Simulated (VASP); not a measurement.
Si: elastic constants with PBEsol

Crystal: Si.

```
CELL_PARAMETERS angstrom
0.00000 2.65877 2.65877
2.65877 0.00000 2.65877
2.65877 2.65877 0.00000
ATOMIC_POSITIONS crystal
Si 0.25000 0.25000 0.25000
Si 0.00000 0.00000 0.00000
```

| Item | Value |
| --- | --- |
| Program | VASP 6.6.1 |
| Task | elastic constants |
| Functional | PBEsol |
| Potentials or basis | VASP PAW PBE potentials, release 64 (Si) |
| Cutoff | 600 eV |
| k mesh | 8 × 8 × 8 |
| Occupations | gaussian, width 0.01 eV |
| Spin | no spin polarisation |
| Dipole correction | no |
| Ions in elastic constants | relaxed |
| Further INCAR settings | ALGO = Normal; EDIFF = 1e-08; NBANDS = 11; IBRION = 6; POTIM = 0.015; NSW = 1; ISIF = 3 |

- Elastic constants C11, C12, C44: 184, 92, 77 GPa
- Voigt bulk modulus: 123 GPa
- Highest phonon frequency at Γ: 543 cm⁻¹

Phonon frequencies in cm⁻¹ (negative: imaginary):
```
              q point        frequencies
(0.000, 0.000, 0.000)  0 0 0 543 543 543
```

Elastic tensor in Voigt notation (GPa, in the Cartesian axes of the cell as first typed):
```
184  92  92   0   0   0
 92 184  92   0   0   0
 92  92 184   0   0   0
  0   0   0  77   0   0
  0   0   0   0  77   0
  0   0   0   0   0  77
```

Clamped-ion elastic tensor (GPa):
```
184  92  92   0   0   0
 92 184  92   0   0   0
 92  92 184   0   0   0
  0   0   0 123   0   0
  0   0   0   0 123   0
  0   0   0   0   0 123
```

It took 3 min on 1 thread of Intel(R) Xeon(R) 6975P-C (Granite Rapids) (shared host), peak memory 0.25 GiB.

Note on the elastic constants: the cell is under a pressure of 7.1 GPa, the mean of the first three numbers on the first "in kB" line of OUTCAR. With IBRION = 6, VASP's tables follow a convention in which the nine constants of the upper-left block (C11, C12, …, C33) lack the cell's pressure, while stability, moduli and sound speeds follow from the slopes of stress against strain, which include it. So 7.1 GPa was added to those nine, and the others, such as C44, are unchanged. That makes C11 184 GPa in place of 177, and the Voigt bulk modulus 123 GPa in place of 116.

Caveat: the cell is under stress, which shifts elastic constants; the PAW data sets were made with another functional, which shifts forces and pressure a little.
